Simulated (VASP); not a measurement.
# InSb (I-4m2) in VASP: notebook

The runs below take InSb through single point, with PBE.

Program: VASP 6.6.1. These are calculated values, not measurements. Logs are shortened: lines on timing, memory, paths and dates and some standing lists are left out, and cuts for length are marked.

## 1. The cell of the first run

It takes space group I-4m2 (No. 119, tetragonal). The conventional cell has a = 4.668 Å, b = 4.668 Å, c = 6.734 Å, α = 90.00°, β = 90.00°, γ = 90.00°. Within 3.8 Å of In (site symmetry -4m2) lie 4 Sb at 2.88 Å. Within 3.8 Å of Sb (site symmetry -4m2) lie 4 In at 2.88 Å.

## 2. Single point, PBE (strained cell)

Input file INCAR:

```
PREC     = Accurate       # precision mode
ENCUT    = 500            # plane-wave cutoff, eV
EDIFF    = 1E-6           # SCF threshold, eV
ISMEAR   = 0              # smearing method
SIGMA    = 0.1            # smearing width, eV
LREAL    = False          # projectors in reciprocal space
LASPH    = True           # aspherical terms in the spheres
NELM     = 120            # most SCF steps
ALGO     = Normal         # electronic algorithm
ISIF     = 2              # what is computed and relaxed
LWAVE    = False          # write WAVECAR
LCHARG   = True           # write CHGCAR
GGA      = PE             # functional
LELF     = True           # ELF
LVHAR    = True         
NBANDS   = 16             # bands
GGA_COMPAT= False
```

Input file KPOINTS:

```
Automatic mesh
0
Gamma
  10 10 10
```

Input file POSCAR:

```
InSb
1.0
    0.0000000000      3.3009795943      3.3672399780
    3.3009795943      0.0000000000      3.3672399780
    3.3009795943      3.3009795943      0.0000000000
In Sb
1 1
Direct
    0.0000000000      0.0000000000      0.0000000000
    0.2500000000      0.2500000000      0.2500000000
```

Potentials or basis: VASP PAW PBE potentials, release 64 (In_d, Sb).

On the command line:

```bash
$ cat potpaw_PBE.64/In_d/POTCAR potpaw_PBE.64/Sb/POTCAR > POTCAR
$ mpirun -np 1 vasp_std > vasp.out
```

OUTCAR:

```text
PREC = Accurate
   ENCUT = 500
   EDIFF = 1E-6
   ISMEAR = 0
   LREAL = False
   LASPH = True
   NELM = 120
   ISIF = 2
   GGA = PE

 ion  position               nearest neighbor table
   1  0.000  0.000  0.000-   2 2.88   2 2.88   2 2.88   2 2.88
   2  0.250  0.250  0.250-   1 2.88   1 2.88   1 2.88   1 2.88

  LATTYP: Found a body centered tetragonal cell.
 ALAT       =     4.6682901114
 C/A-ratio  =     1.4426009942

  Lattice vectors:

 A1 = (  -3.3009795943,   0.0000000000,   3.3672399780)
 A2 = (   3.3009795943,   0.0000000000,   3.3672399780)
 A3 = (   0.0000000000,   3.3009795943,  -3.3672399780)

Analysis of symmetry for initial positions (statically):
=====================================================================
 Subroutine PRICEL returns:
 Original cell was already a primitive cell.

 Routine SETGRP: Setting up the symmetry group for a
 body centered tetragonal supercell.

 Subroutine GETGRP returns: Found  8 space group operations
 (whereof  8 operations were pure point group operations)
 out of a pool of 16 trial point group operations.

The static configuration has the point symmetry D_2d.

Analysis of symmetry for dynamics (positions and initial velocities):
=====================================================================
 Subroutine PRICEL returns:
 Original cell was already a primitive cell.

 Routine SETGRP: Setting up the symmetry group for a
 body centered tetragonal supercell.

 Subroutine GETGRP returns: Found  8 space group operations
 (whereof  8 operations were pure point group operations)
 out of a pool of 16 trial point group operations.

The dynamic configuration has the point symmetry D_2d.

 Subroutine INISYM returns: Found  8 space group operations
 (whereof  8 operations are pure point group operations),
 and found     1 'primitive' translations

----------------------------------------------------------------------------------------

                                     Primitive cell

  volume of cell :      73.3820

  direct lattice vectors                    reciprocal lattice vectors
     0.000000000  3.300979594  3.367239978    -0.151470188  0.151470188  0.148489565
     3.300979594  0.000000000  3.367239978     0.151470188 -0.151470188  0.148489565
     3.300979594  3.300979594  0.000000000     0.151470188  0.151470188 -0.148489565

  length of vectors
     4.715376056  4.715376056  4.668290111     0.260644560  0.260644560  0.260644560

  position of ions in fractional coordinates (direct lattice)
     0.000000000  0.000000000  0.000000000
     0.250000000  0.250000000  0.250000000

  ion indices of the primitive-cell ions
   primitive index   ion index
                 1           1
                 2           2

----------------------------------------------------------------------------------------

 KPOINTS: Automatic mesh

Automatic generation of k-mesh.
 Grid dimensions read from file:
 generate k-points for:   10   10   10

 Generating k-lattice:

  Cartesian coordinates                     Fractional coordinates (reciprocal lattice)
    -0.015147019  0.015147019  0.014848957     0.100000000  0.000000000  0.000000000
     0.015147019 -0.015147019  0.014848957     0.000000000  0.100000000  0.000000000
     0.015147019  0.015147019 -0.014848957    -0.000000000 -0.000000000  0.100000000

  Length of vectors
     0.026064456  0.026064456  0.026064456

  Shift w.r.t. Gamma in fractional coordinates (k-lattice)
     0.000000000  0.000000000  0.000000000

 Subroutine IBZKPT returns following result:
 ===========================================

 Found    102 irreducible k-points:

 Following reciprocal coordinates:
            Coordinates               Weight
  0.000000  0.000000  0.000000      1.000000
  0.100000 -0.000000  0.000000      8.000000
  0.200000 -0.000000  0.000000      8.000000
  0.300000  0.000000  0.000000      8.000000
  0.400000  0.000000  0.000000      8.000000
  0.500000  0.000000  0.000000      4.000000
[... 16 lines left out ...]
  0.300000  0.300000  0.000000      2.000000
  0.400000  0.300000  0.000000      8.000000
 [... further k-points ...]
   k-points           NKPTS =    102   k-points in BZ     NKDIM =    102   number of bands    NBANDS=     16
   number of dos      NEDOS =    301   number of ions     NIONS =      2
   total plane-waves  NPLWV =  46656
   dimension x,y,z NGX =    36 NGY =   36 NGZ =   36
   dimension x,y,z NGXF=    72 NGYF=   72 NGZF=   72
   ions per type =               1   1
   NGX,Y,Z   is equivalent  to a cutoff of  12.69, 12.69, 12.82 a.u.
   NGXF,Y,Z  is equivalent  to a cutoff of  25.38, 25.38, 25.64 a.u.
 SYSTEM =  unknown system
   PREC   = accura    normal or accurate (medium, high low for compatibility)
   ISTART =      0    job   : 0-new  1-cont  2-samecut
   ICHARG =      2    charge: 1-file 2-atom 10-const
   ISPIN  =      1    spin polarized calculation?
   LNONCOLLINEAR =      F non collinear calculations
   LSORBIT =      F    spin-orbit coupling
   LASPH  =      T    aspherical Exc in radial PAW
   ENCUT  =  500.0 eV  36.75 Ry    6.06 a.u.   8.60  8.60  8.51*2*pi/ulx,y,z
   NELM   =    120;   NELMIN=  2; NELMDL= -5     # of ELM steps
   EDIFF  = 0.1E-05   stopping-criterion for ELM
   LREAL  =      F    real-space projection
   EDIFFG = 0.1E-04   stopping-criterion for IOM
   NSW    =      0    number of steps for IOM
   IBRION =     -1    ionic relax: 0-MD 1-quasi-New 2-CG
   NFREE  =      0    steps in history (QN), initial steepest desc. (CG)
   ISIF   =      2    stress and relaxation
   ISYM   =      2    0-nonsym 1-usesym 2-fastsym
   POTIM  = 0.5000    time-step for ionic-motion
   TEBEG  =    0.0;   TEEND  =   0.0 temperature during run
   PSTRESS=    0.0 pullay stress
   NELECT =      18.0000    total number of electrons
   NUPDOWN=      -1.0000    fix difference up-down
   EMIN   =  10.00;   EMAX   =-10.00  energy-range for DOS
   EFERMI =   0.00;   METHOD = LEGACY
   ISMEAR =     0;   SIGMA  =   0.10  broadening in eV -4-tet -1-fermi 0-gaus
   EFERMI_NEDOS =   21; number of points for ismear=-14 and -15
   IALGO  =     38    algorithm
   IMIX   =      4    mixing-type and parameters
     AMIX     =   0.40;   BMIX     =  1.00
     AMIX_MAG =   1.60;   BMIX_MAG =  1.00
  volume/ion in A,a.u.               =      36.69       247.60
  Fermi-wavevector in a.u.,A,eV,Ry     =   1.024792  1.936576 14.288822  1.050199
  Thomas-Fermi vector in A             =   2.158598
   LORBIT       =      0    0 simple, 1 ext, 2 COOP (PROOUT), +10 PAW based schemes
   GGA     = PE    functional components
   LHFCALC =     F    Hartree Fock is set to
   AEXX    =    0.0000 exact exchange contribution
   IVDW    =     0    specifies the selected vdW correction
   LEPSILON=     F    determine dielectric tensor
   LRPA    =     F    only Hartree local field effects (RPA)
 non-spin polarized calculation
 Gauss-broadening in eV      SIGMA  =   0.10
  energy-cutoff  :      500.00
  volume of cell :       73.38
 maximum number of plane-waves:      1886
 NGX is ok and might be reduce to    36

 number of electron      18.0000007 magnetization

 Free energy of the ion-electron system (eV)
  ---------------------------------------------------
  ext. energy  EPLUGINS =         0.00000000
  ---------------------------------------------------
  free energy    TOTEN  =        -6.95054522 eV

  energy without entropy =       -6.95034234  energy(sigma->0) =       -6.95044378

 E-fermi :   4.3893     XC(G=0):  -8.3632

 val. band max:        4.3638871670   @ k =   0.0000   0.0000   0.0000
 cond. band min:       4.7397045122   @ k =   0.5000   0.0000   0.0000
 fundamental gap:      0.3758173452
 Fermi energy:         4.3893150169

 k-point     1 :       0.0000    0.0000    0.0000
  band No.  band energies     occupation
      1     -10.1313      2.00000
      2     -10.1270      2.00000
      3     -10.1270      2.00000
      4     -10.0646      2.00000
      5     -10.0610      2.00000
      6      -5.9255      2.00000
[... 8 lines left out ...]
     15      12.3101      0.00000
     16      12.5994      0.00000

 k-point     2 :       0.1000   -0.0000    0.0000
  band No.  band energies     occupation
      1     -10.1325      2.00000
      2     -10.1274      2.00000
      3     -10.1254      2.00000
      4     -10.0648      2.00000
      5     -10.0611      2.00000
      6      -5.8444      2.00000
[... 8 lines left out ...]
     15      11.7850      0.00000
     16      12.0046      0.00000

 k-point     3 :       0.2000   -0.0000    0.0000
  band No.  band energies     occupation
      1     -10.1404      2.00000
      2     -10.1241      2.00000
      3     -10.1216      2.00000
      4     -10.0650      2.00000
      5     -10.0610      2.00000
      6      -5.6116      2.00000
[... 8 lines left out ...]
     15      11.4867      0.00000
     16      11.5948      0.00000

 k-point     4 :       0.3000    0.0000    0.0000
  band No.  band energies     occupation
      1     -10.1508      2.00000
      2     -10.1198      2.00000
      3     -10.1172      2.00000
      4     -10.0648      2.00000
      5     -10.0603      2.00000
      6      -5.2667      2.00000
[... 8 lines left out ...]
     15      11.7514      0.00000
     16      11.7625      0.00000
[... 324 lines left out ...]
 k-point    22 :      -0.2000    0.2000    0.0000
  band No.  band energies     occupation
      1     -10.1551      2.00000
      2     -10.1160      2.00000
      3     -10.1154      2.00000
      4     -10.0669      2.00000
      5     -10.0596      2.00000
      6      -5.1392      2.00000
[... 8 lines left out ...]
     15      12.4323      0.00000
     16      12.9211      0.00000

 k-point    23 :       0.3000    0.3000    0.0000
  band No.  band energies     occupation
      1     -10.1697      2.00000
      2     -10.1061      2.00000
      3     -10.1061      2.00000
      4     -10.0686      2.00000
      5     -10.0604      2.00000
      6      -5.0432      2.00000
[... 8 lines left out ...]
     15      13.4444      0.00000
     16      13.5943      0.00000

 k-point    24 :       0.4000    0.3000    0.0000
  band No.  band energies     occupation
      1     -10.1760      2.00000
      2     -10.1030      2.00000
      3     -10.1021      2.00000
      4     -10.0696      2.00000
      5     -10.0599      2.00000
      6      -4.7490      2.00000
[... 8 lines left out ...]
     15      13.7977      0.00000
     16      13.9871      0.00000

 [... further k-points ...]
[... 5 lines left out ...]
  --------------------------------------------------------------------------------------
  -------------------------------------------------------------------------------------
  Total       -0.0107013     -0.0107013     -0.2580594      0.0000000      0.0000000     -0.0000000
  in kB       -0.2336458     -0.2336458     -5.6343071      0.0000000      0.0000000     -0.0000000
  external PRESSURE =      -2.0338662 kB  Pullay stress =       0.0000000 kB

 VOLUME and BASIS-vectors are now :
 -----------------------------------------------------------------------------
  energy-cutoff  :      500.00
  volume of cell :       73.38
      direct lattice vectors                 reciprocal lattice vectors
     0.000000000  3.300979594  3.367239978    -0.151470188  0.151470188  0.148489565
     3.300979594  0.000000000  3.367239978     0.151470188 -0.151470188  0.148489565
     3.300979594  3.300979594  0.000000000     0.151470188  0.151470188 -0.148489565

 POSITION                                       TOTAL-FORCE (eV/Angst)
 -----------------------------------------------------------------------------------
      0.00000      0.00000      0.00000        -0.000000     -0.000000     -0.000000
      1.65049      1.65049      1.68362         0.000000      0.000000      0.000000
 -----------------------------------------------------------------------------------
    total drift:                               -0.000000     -0.000000      0.000000

  FREE ENERGIE OF THE ION-ELECTRON SYSTEM (eV)
  ---------------------------------------------------
  free  energy   TOTEN  =        -6.9505452163 eV

  energy  without entropy=       -6.9503423398  energy(sigma->0) =       -6.95044378
```

It took 3.3 min on 1 thread of Intel Xeon 8259CL, shared host; peak memory 0.28 GiB.

What came out:

```yaml
Free_energy: -6.9505 eV
Pressure: -0.2 GPa
Band_gap_on_the_k_mesh: zero (filled and empty bands touch)
```

Caveat: the cell differs from its parent crystal (strained cell); semilocal functionals underestimate gaps, and a narrow one can read as zero; spin-orbit coupling is left out, which moves the levels of the heavy elements.

(Part 1 of 2 ends here.)

The gap in the log of VASP goes by the Fermi energy; the results here count the filled bands.